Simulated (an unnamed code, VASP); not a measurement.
# Mo2C3: VASP beside the unnamed code

INCAR

```
SYSTEM = Mo2C3
PREC     = Accurate       ! precision mode
ENCUT    = 520            ! plane-wave cutoff, eV
EDIFF    = 1E-6           ! SCF threshold, eV
ISMEAR   = 0              ! smearing method
SIGMA    = 0.1            ! smearing width, eV
LREAL    = .FALSE.        ! projectors in reciprocal space
LASPH    = .TRUE.         ! aspherical terms in the spheres
NELM     = 80             ! most SCF steps
ALGO     = Normal         ! electronic algorithm
ISIF     = 2              ! what is computed and relaxed
LWAVE    = .FALSE.        ! write WAVECAR
LCHARG   = .FALSE.        ! write CHGCAR
GGA      = PE             ! functional
NBANDS   = 51             ! bands
```

File KPOINTS:

```
Automatic mesh
0
G
  4 4 4
  0 0 0
```

File POSCAR:

```
Mo2C3
1.0
    0.0000000000      4.4046001400      4.4046001400
    4.4046001400      0.0000000000      4.4046001400
    4.4046001400      4.4046001400      0.0000000000
Mo C
4 6
Direct
    0.1250000000      0.1250000000      0.1250000000
    0.1250000000      0.1250000000      0.6250000000
    0.1250000000      0.6250000000      0.1250000000
    0.6250000000      0.1250000000      0.1250000000
    0.0000000000      0.0000000000      0.0000000000
    0.2500000000      0.2500000000      0.2500000000
    0.6250000000      0.6250000000      0.6250000000
    0.6250000000      0.6250000000      0.1250000000
    0.6250000000      0.1250000000      0.6250000000
    0.1250000000      0.6250000000      0.6250000000
```

Input for the unnamed code:

```yaml
crystal:
  lattice:
    - [0.0, 4.40460014, 4.40460014]
    - [4.40460014, 0.0, 4.40460014]
    - [4.40460014, 4.40460014, 0.0]
  atoms:
    - { symbol: Mo, position: [0.125, 0.125, 0.125] }
    - { symbol: Mo, position: [0.125, 0.125, 0.625] }
    - { symbol: Mo, position: [0.125, 0.625, 0.125] }
    - { symbol: Mo, position: [0.625, 0.125, 0.125] }
    - { symbol: C, position: [0.0, 0.0, 0.0] }
    - { symbol: C, position: [0.25, 0.25, 0.25] }
    - { symbol: C, position: [0.625, 0.625, 0.625] }
    - { symbol: C, position: [0.625, 0.625, 0.125] }
    - { symbol: C, position: [0.625, 0.125, 0.625] }
    - { symbol: C, position: [0.125, 0.625, 0.625] }
basis:
  ecutwfc: 420
kpoints:
  mp_grid: { grid: [4, 4, 4] }
hamiltonian:
  xc: pbe
scf:
  occupations: { method: gaussian, width: 0.1 }
  lower_state_search: "off"
output:
  forces: true
  stress: true
  eigenvalues: true
```

Alike in both runs: task single point; functional PBE; k mesh 4 × 4 × 4; occupations gaussian, width 0.1 eV; no spin polarisation.

```csv
,VASP,unnamed code
version,VASP 6.6.1,unnamed code
potentials or method,"VASP PAW PBE potentials, release 64 (Mo_sv, C)","scalar-relativistic, plane waves, PAW"
plane-wave cutoff (eV),520,420
valence electrons in the cell,80,80
```

```tsv
	VASP	unnamed code	unnamed code less VASP
gap on the k mesh at the Fermi level (eV)	none	none	-
pressure (GPa)	-10.8	-10.8	-0.04
```

A gap of «none» marks a metal or a gap that the smearing closes. The functional is the same, so the differences come from potentials, cutoffs and numerics.

How long it took:

|  | VASP | unnamed code |
| --- | --- | --- |
| wall time | not given | 4.5 s |
| run on | 1 core | 1 thread |
| processor | Intel Xeon Platinum 8559C (Emerald Rapids) | Arm Neoverse V1 |
| launch command | `mpirun -np 1 vasp_std > vasp.out` | `dft run input.yaml --threads 1 --pin off --max-ram 2560MiB --backend cpu --events-out ev --progress --plain --runs-dir out` |

Each time is that of a single run on a shared host, so it is rough. A run may also have computed things that aren't shown. The unnamed code was a development build. These times show the scale of the cost.
